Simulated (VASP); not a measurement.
Write the native input for VASP 6.6.1 that does the following.

* Task: relaxation of shape and atoms at fixed volume
* Functional: PBEsol
* Potentials or basis: VASP PAW PBE potentials, release 64 (Co, Sn_d)
* Cutoff: 600 eV
* k mesh: 12 × 12 × 8
* Occupations: gaussian, width 0.1 eV
* Spin: no spin polarisation
* Dipole correction: no
* Further INCAR settings: ALGO = Fast; EDIFF = 1e-06; IBRION = 2; EDIFFG = -0.01; NSW = 50; ISIF = 4

The structure of CoSn lies in POSCAR:

```
CoSn
1.0
    5.3220891792      0.0000000000      0.0000000000
   -2.6610445896      4.6090644304      0.0000000000
    0.0000000000      0.0000000000      4.2502273858
Co Sn
3 3
Direct
    0.0000000000      0.5000000000      0.0000000000
    0.5000000000      0.5000000000      0.0000000000
    0.5000000000      0.0000000000      0.0000000000
    0.6666666667      0.3333333333      0.5000000000
    0.3333333333      0.6666666667      0.5000000000
    0.0000000000      0.0000000000      0.0000000000
```

The input as run:

INCAR

```
ALGO     = Fast           # electronic algorithm
EDIFF    = 1E-6           # SCF threshold, eV
EDIFFG   = -0.01          # ionic threshold
ENCUT    = 600            # plane-wave cutoff, eV
GGA      = PS             # functional
IBRION   = 2              # ionic algorithm
ISIF     = 4              # what is computed and relaxed
ISMEAR   = 0              # smearing method
LASPH    = T              # aspherical terms in the spheres
LCHARG   = F              # write CHGCAR
LREAL    = F              # projectors in reciprocal space
LWAVE    = F              # write WAVECAR
NELM     = 60             # most SCF steps
NSW      = 50             # ionic steps
PREC     = Accurate       # precision mode
SIGMA    = 0.1            # smearing width, eV
```

KPOINTS

```
k-points
0
Gamma
  12 12 8
```

Potentials or basis: VASP PAW PBE potentials, release 64 (Co, Sn_d).

Command:

```console
$ cat potpaw_PBE.64/Co/POTCAR potpaw_PBE.64/Sn_d/POTCAR > POTCAR
$ mpirun -np 1 vasp_std > vasp.out
```

Results of the run:

| Quantity | Value |
| --- | --- |
| Pressure after relaxing | -7.4 GPa |
| Band gap on the k mesh | zero (an odd number of electrons rules out a gap without spin polarisation) |

Caveat: the relaxation stopped at its first step, so nothing moved; the PAW data sets were made with another functional, which shifts forces and pressure a little; spin-orbit coupling is left out, which moves the levels of the heavy elements; the run has no spin polarisation.

Run time: 15 min on 1 thread of Oxide Virtual Turin-like Processor, on a shared host, peak memory 0.52 GiB.
